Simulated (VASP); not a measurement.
A run of VASP 6.6.1 is set up as follows.

The input INCAR:

```
  ALGO = Normal
  EDIFF = 1E-6
  ENCUT = 500
  GGA = PE
  GGA_COMPAT = F
  ISIF = 2
  ISMEAR = 0
  LASPH = T
  LCHARG = T
  LELF = T
  LMAXMIX = 6
  LREAL = F
  LVHAR = T
  LWAVE = F
  NBANDS = 20
  NELM = 200
  PREC = Accurate
  SIGMA = 0.1
```

KPOINTS

```
k-points
0
Gamma
  6 6 4
```

The input POSCAR:

```
TmH2
1.0
    3.6207219733      0.0000000025      0.0000000000
   -1.8103609888      3.1356372077      0.0000000000
    0.0000000000      0.0000000000      5.4824543080
Tm H
2 4
Direct
    0.3333333333      0.6666666667      0.2500000000
    0.6666666667      0.3333333333      0.7500000000
    0.3333333333      0.6666666667      0.7500000000
    0.6666666667      0.3333333333      0.2500000000
    0.0000000000      0.0000000000      0.0000000000
    0.0000000000      0.0000000000      0.5000000000
```

Potentials or basis: VASP PAW PBE potentials, release 64 (Tm_3, H), 4f in core.

Run with:

```bash
$ cat potpaw_PBE.64/Tm_3/POTCAR potpaw_PBE.64/H/POTCAR > POTCAR
$ mpirun -np 1 vasp_std > vasp.out
```

(1) Predict the pressure.

(2) What does it give for the band gap on the k mesh?

## Answers

(1) 0.5 GPa.

(2) zero (bands 11 and 12 overlap by 2.35 eV).

Caveat: spin-orbit coupling is left out, which moves the levels of the heavy elements; the 4f electrons are frozen in the core, so they carry no moment and show no levels.

Time and hardware: the PBE single point behind this (6 atoms in its input) needed 16 s of wall time on one MPI rank of AMD EPYC 9R45 (Zen 5). The host was shared with other jobs, which can slow a run.
